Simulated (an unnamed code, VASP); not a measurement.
## HgS in VASP and in the unnamed code

```
Hg S
1.0
     4.13888    0.00000    0.00000
    -2.06944    3.58437    0.00000
     0.00000    0.00000    9.40775
Hg S
3 3
Direct
  0.71013 0.00000 0.66667
  0.00000 0.71013 0.33333
  0.28987 0.28987 0.00000
  0.49980 0.00000 0.16667
  0.00000 0.49980 0.83333
  0.50020 0.50020 0.50000
```

Alike in both runs: functional PBEsol; k mesh 9 × 9 × 4; occupations gaussian, width 0.02 eV; no spin polarisation.

The unnamed code relaxed the structure, and its values are those at the end. VASP's run is a single point on that final structure, the one shown.

|  | VASP | unnamed code |
| --- | --- | --- |
| version | VASP 6.6.1 | unnamed code |
| potentials or method | VASP PAW PBE potentials, release 64 (Hg, S), cutoff 500 eV | scalar-relativistic, plane waves, PAW |
| valence electrons in the cell | 54 | 78 |

```tsv
	VASP	unnamed code	unnamed code less VASP
gap on the k mesh at the Fermi level (eV)	1.25	1.23	-0.017
least direct gap on the mesh (eV)	1.28	1.26	-0.017
pressure (GPa)	0.5	0.0	-0.48
rms of the force components (eV/Å)	0.035	0.001	-0.0340
```

VASP's potentials were made for PBE, not for PBEsol. With one functional, cell and mesh, what is left measures potentials, basis and numerics. VASP's potentials hold 54 valence electrons a cell and the unnamed code's 78, so a difference there can come from the potentials and not from the codes.

Neither program's run includes spin-orbit coupling.

How long it took:

- unnamed code: 117 s of wall time on 4 threads of an Intel Xeon at 2.5 GHz (Skylake/Cascade Lake), started by `dft run input.yaml --threads 4 --pin off --max-ram 10240MiB --backend cpu --events-out ev --progress --plain --runs-dir out`.

Each run was timed once on a host shared with other jobs, which can slow it. The unnamed code's time covers its whole relaxation, of 6 steps. The unnamed code was a development build.
